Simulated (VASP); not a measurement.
Wanted: the native input for a VASP 6.6.1 run.

* Task: single point
* Functional: PBE
* Potentials or basis: VASP PAW PBE potentials, release 64 (Sn_d, Te)
* Cutoff: 500 eV
* k mesh: 6 × 6 × 6
* Occupations: fermi-dirac, width 0.02 eV
* Spin: collinear spin, zero start
* Starting moments: [0.0, 0.0, 0.0] μB
* Dipole correction: no
* Further INCAR settings: ALGO = Normal; EDIFF = 1e-06; NBANDS = 24

The structure of SnTe2 lies in POSCAR:

```
SnTe2
1.0
    2.0775601589      1.1994799170      6.1992354730
   -2.0775601589      1.1994799170      6.1992354730
    0.0000000000     -2.3989598340      6.1992354730
Sn Te
1 2
Direct
   -0.0010738717     -0.0010738717     -0.0010738717
    0.4360168982      0.4360168982      0.4360168982
    0.2317236401      0.2317236401      0.2317236401
```

One way to write it, as run:

INCAR

```
SYSTEM = SnTe2
PREC = Accurate
ENCUT = 500
EDIFF = 1E-6
ISMEAR = -1
SIGMA = 0.02
LREAL = .FALSE.
LASPH = .TRUE.
NELM = 200
ALGO = Normal
ISIF = 2
LWAVE = .FALSE.
LCHARG = .FALSE.
ISPIN = 2
MAGMOM = 0 0 0
LORBIT = 11
GGA = PE
NBANDS = 24
GGA_COMPAT = .FALSE.
```

KPOINTS

```
regular mesh
0
G
  6 6 6
  0 0 0
```

Potentials or basis: VASP PAW PBE potentials, release 64 (Sn_d, Te).

Launch:

```console
$ cat potpaw_PBE.64/Sn_d/POTCAR potpaw_PBE.64/Te/POTCAR > POTCAR
$ mpirun -np 1 vasp_std > vasp.out
```

It gave:

The pressure is 1.7 GPa. The largest force is 0.251 eV/Å and the band gap on the k mesh is zero (filled and empty bands overlap). The net moment is 0.00 μB per cell and the valence electrons inside the program's atomic spheres are Sn 12.14; Te 3.31, 3.32.

Caveat: spin-orbit coupling is left out, which moves the levels of the heavy elements.

Wall time 4.4 min on 1 thread of Intel Xeon 8481C, with other jobs on the host, peak memory 0.44 GiB.
